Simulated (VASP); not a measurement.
A run of VASP 6.6.1 is set up as follows.

POSCAR

```
NaCaSc
1.0
   -0.0241800000      4.2875440000      0.0615710000
    4.2235920000     -0.0241800000     -0.0073600000
    2.1132270000      2.0185740000     -8.1535900000
Sc Ca Na
2 2 2
Direct
    0.4870680000      0.0045060000      0.0026390000
    0.9908110000      0.4482850000      0.0118870000
    0.3063680000      0.3471620000      0.3606270000
    0.6685960000      0.6347100000      0.6551600000
    0.1208020000      0.1572700000      0.7407500000
    0.8938010000      0.8765410000      0.2603520000
```

Contents of INCAR.step1:

```
ALGO = Normal
EDIFF = 1E-5
ENCUT = 520
GGA = PE
ISIF = 2
ISMEAR = -1
LASPH = T
LREAL = F
LWAVE = T
NBANDS = 37
NELM = 100
PREC = Accurate
SIGMA = 0.0602
```

File INCAR.step2:

```
ALGO = Normal
EDIFF = 1E-6
ENCUT = 520
GGA = PE
HFSCREEN = 0.2079
ISIF = 2
ISMEAR = -1
ISTART = 1
LASPH = T
LCHARG = T
LELF = T
LHFCALC = T
LREAL = F
LVHAR = T
LWAVE = F
NBANDS = 37
NELM = 100
PREC = Accurate
PRECFOCK = Fast
SIGMA = 0.0602
```

File KPOINTS:

```
k-points
0
Gamma
  3 3 1
```

Potentials or basis: VASP PAW PBE potentials, release 64 (Sc_sv, Ca_sv, Na_pv).

Command:

```bash
$ cat potpaw_PBE.64/Sc_sv/POTCAR potpaw_PBE.64/Ca_sv/POTCAR potpaw_PBE.64/Na_pv/POTCAR > POTCAR
$ cp INCAR.step1 INCAR
$ mpirun -np 1 vasp_std > vasp.out
$ cp INCAR.step2 INCAR
$ mpirun -np 1 vasp_std > vasp.out
```

(1) Predict the pressure.

(2) What does it give for the largest force?

(3) Predict the band gap on the k mesh.

Results:

(1) 12.8 GPa.

(2) 1.860 eV/Å.

(3) zero (bands 28 and 29 overlap by 0.40 eV).

Caveat: the k points lie up to 0.77 Å⁻¹ apart; the PAW data sets were made with another functional, which shifts forces and pressure a little.

Timing: the HSE06 single point behind this (6 atoms in its input) took 17 min of wall time on one MPI rank of Intel Xeon Platinum 8175M (Skylake/Cascade Lake). The host was shared with other jobs.
